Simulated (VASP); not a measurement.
Here is a VASP 6.6.1 calculation.

The input INCAR:

```
  PREC = Accurate
  ENCUT = 520
  EDIFF = 1E-7
  ISMEAR = 0
  SIGMA = 0.02
  LREAL = F
  LASPH = T
  NELM = 150
  ALGO = Normal
  ISIF = 2
  LWAVE = F
  LCHARG = T
  ISPIN = 2
  MAGMOM = 0 0 2.75 2.75 0 0 0 0 0 0
  LORBIT = 11
  LMAXMIX = 4
  LDAU = T
  LDAUTYPE = 2
  LDAUL = -1 2 -1
  LDAUU = 0 3.7 0
  LDAUJ = 0 0 0
  LDAUPRINT = 1
  GGA = PE
  LELF = T
  LVHAR = T
  NBANDS = 58
```

File KPOINTS:

```
Automatic mesh
0
Gamma
  6 6 6
```

POSCAR

```
CrGaO3
1.0
    2.5285778168      1.4598750849      4.5612455388
   -2.5285778168      1.4598750849      4.5612455388
    0.0000000000     -2.9197501647      4.5612455404
Ga Cr O
2 2 6
Direct
    0.3530060444      0.3530060444      0.3530060444
    0.1469939556      0.1469939556      0.1469939556
    0.6492171131      0.6492171131      0.6492171131
    0.8507828869      0.8507828869      0.8507828869
    0.5522172106      0.9477827894      0.2500000000
    0.2500000000      0.5522172106      0.9477827894
    0.9477827894      0.2500000000      0.5522172106
    0.4464120670      0.0535879330      0.7500000000
    0.7500000000      0.4464120670      0.0535879330
    0.0535879330      0.7500000000      0.4464120670
```

Potentials or basis: VASP PAW PBE potentials, release 64 (Ga_d, Cr_pv, O).

Run with:

```console
$ cat potpaw_PBE.64/Ga_d/POTCAR potpaw_PBE.64/Cr_pv/POTCAR potpaw_PBE.64/O/POTCAR > POTCAR
$ mpirun -np 1 vasp_std > vasp.out
```

What does it give for the largest force?

0.092 eV/Å.

Estimate the site moments.

Ga +0.03; Cr +2.96; O -0.03 μB.

Forces in eV/Å, atoms in the order of the input:
```
Ga   0.000  0.000  0.028
Ga   0.000  0.000 -0.028
Cr   0.000  0.000  0.011
Cr   0.000  0.000 -0.011
O   -0.046  0.000  0.000
O    0.023 -0.039  0.000
O    0.023  0.039  0.000
O   -0.092  0.000  0.000
O    0.046 -0.080  0.000
O    0.046  0.080  0.000
```

Caveat: the run started ferromagnetic, and an antiferromagnetic order may lie lower in energy. The state reached can hang on the start; a lower one may exist.

The PBE+U single point behind this (10 atoms in its input) took 8.6 min of wall time on one MPI rank of Intel Xeon Platinum 8259CL (Skylake/Cascade Lake). The host was shared with other jobs.
